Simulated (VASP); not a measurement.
Set up this calculation in VASP 6.6.1, as the native input.

* Task: single point
* Functional: r2SCAN
* Potentials or basis: VASP PAW PBE potentials, release 64 (Ba_sv, Ti_sv, O)
* Cutoff: 520 eV
* k mesh: 6 × 6 × 6
* Occupations: gaussian, width 0.05 eV
* Spin: no spin polarisation
* Hubbard terms: Ti d U = 4.0 eV
* Dipole correction: no
* Further INCAR settings: ALGO = Normal; EDIFF = 1e-06; NBANDS = 28

Crystal: BaTiO3.

```xyz
5
Lattice="2.8369 1.6379 2.3210 -2.8369 1.6379 2.3210 0.0000 -3.2758 2.3210" Properties=species:S:1:pos:R:3 pbc="T T T"
Ba    0.0000    0.0000    6.9627
Ti    0.0000    0.0000    3.5351
O     0.0000   -2.2191    4.8747
O    -1.4022    0.8096    4.5747
O     1.4022    0.8096    4.5747
```

This cell differs from its parent crystal: atom 3 (O) moved by (-0.600, +0.300) A along y and z.

One way to write it, as run:

POSCAR

```
BaTiO3
1.0
    2.8368974874      1.6378835280      2.3209936158
   -2.8368974874      1.6378835280      2.3209936158
    0.0000000000     -3.2757670560      2.3209936158
Ba Ti O
1 1 3
Direct
    0.9999656897      0.9999656897      0.9999656897
    0.5077048750      0.5077048750      0.5077048750
    0.4742845318      0.4742845318      1.1517153589
    0.4922539385      0.9865215584      0.4922539385
    0.9865215584      0.4922539385      0.4922539385
```

INCAR.step1

```
SYSTEM = BaTiO3
PREC = Accurate
ENCUT = 520
ISMEAR = 0
SIGMA = 0.05
LREAL = .FALSE.
LASPH = .TRUE.
NELM = 150
LMAXMIX = 4
LDAU = .TRUE.
LDAUTYPE = 2
LDAUL = -1 2 -1
LDAUU = 0 4 0
LDAUJ = 0 0 0
NBANDS = 28
GGA = PE
ALGO = Normal
EDIFF = 1E-4
LWAVE = .TRUE.
LCHARG = .FALSE.
```

INCAR.step2

```
SYSTEM = BaTiO3
PREC = Accurate
ENCUT = 520
EDIFF = 1E-6
ISMEAR = 0
SIGMA = 0.05
LREAL = .FALSE.
LASPH = .TRUE.
NELM = 150
ALGO = Normal
ISIF = 2
LWAVE = .FALSE.
LCHARG = .FALSE.
LMAXMIX = 4
LDAU = .TRUE.
LDAUTYPE = 2
LDAUL = -1 2 -1
LDAUU = 0 4 0
LDAUJ = 0 0 0
LDAUPRINT = 1
METAGGA = R2SCAN
LMIXTAU = .TRUE.
NBANDS = 28
ISTART = 1
```

KPOINTS

```
regular mesh
0
G
  6 6 6
  0 0 0
```

Potentials or basis: VASP PAW PBE potentials, release 64 (Ba_sv, Ti_sv, O).

Launch:

```bash
$ cat potpaw_PBE.64/Ba_sv/POTCAR potpaw_PBE.64/Ti_sv/POTCAR potpaw_PBE.64/O/POTCAR > POTCAR
$ cp INCAR.step1 INCAR
$ mpirun -np 1 vasp_std > vasp.out
$ cp INCAR.step2 INCAR
$ mpirun -np 1 vasp_std > vasp.out
```

Results of the run:

The pressure is 35.9 GPa, the largest force is 22.536 eV/Å and the band gap on the k mesh is 3.59 eV (least direct gap 4.10 eV).

Caveat: the cell differs from its parent crystal (atom 3 (O) moved by (-0.600, +0.300) A along y and z); atoms lie so close that the PAW spheres overlap strongly, which falsifies energies and pressures; the stress differs along the axes, from 15 to 50 GPa; the PAW data sets were made with another functional, which shifts forces and pressure a little; spin-orbit coupling is left out, which moves the levels of the heavy elements.

It took 7.1 min on 1 thread of Intel(R) Xeon(R) Platinum 8259CL CPU @ 2.50GHz (Skylake/Cascade Lake) (shared host), peak memory 0.26 GiB.
